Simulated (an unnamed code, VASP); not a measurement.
**Al2GaN3 in VASP and in the unnamed code**

```xyz
6
Lattice="-1.4635 1.4635 6.2187 1.4635 -1.4635 6.2187 1.4635 1.4635 -6.2187" Properties=species:S:1:pos:R:3 pbc="T T T"
Al    0.0000    0.0000   10.3514
Al    0.0000    0.0000    2.0860
Ga    0.0000    0.0000    6.2187
N     0.0000    0.0000    8.3281
N     0.0000    0.0000    4.1092
N     0.0000    0.0000    0.0000
```

Alike in both runs: functional PBE; k mesh 12 × 12 × 12; occupations gaussian, width 0.02 eV; no spin polarisation.

The unnamed code relaxed the structure, and its values are those at the end. VASP's run is a single point on that final structure, the one shown.

```csv
,VASP,unnamed code
version,VASP 6.6.1,unnamed code
potentials or method,"VASP PAW PBE potentials, release 64 (Al, Ga_d, N), cutoff 520 eV","scalar-relativistic, plane waves, PAW"
valence electrons in the cell,34,34
```

|  | VASP | unnamed code | unnamed code less VASP |
| --- | --- | --- | --- |
| gap on the k mesh at the Fermi level (eV) | 2.42 | 2.43 | +0.015 |
| least direct gap on the mesh (eV) | 3.28 | 3.29 | +0.012 |
| pressure (GPa) | 0.2 | 0.0 | -0.16 |
| rms of the force components (eV/Å) | 0.008 | 0.000 | -0.0079 |

Time and hardware:

- unnamed code: 23 s of wall time on 1 thread of an Intel Xeon 6975P-C (Granite Rapids), started by `dft run input.yaml --threads 1 --pin off --max-ram 2560MiB --backend cpu --events-out ev --progress --plain --runs-dir out`.

Each time is that of a single run on a host shared with other jobs, which can slow it. The unnamed code's time covers its whole relaxation, of 4 steps. The unnamed code was a development build. These times show the scale of the cost.
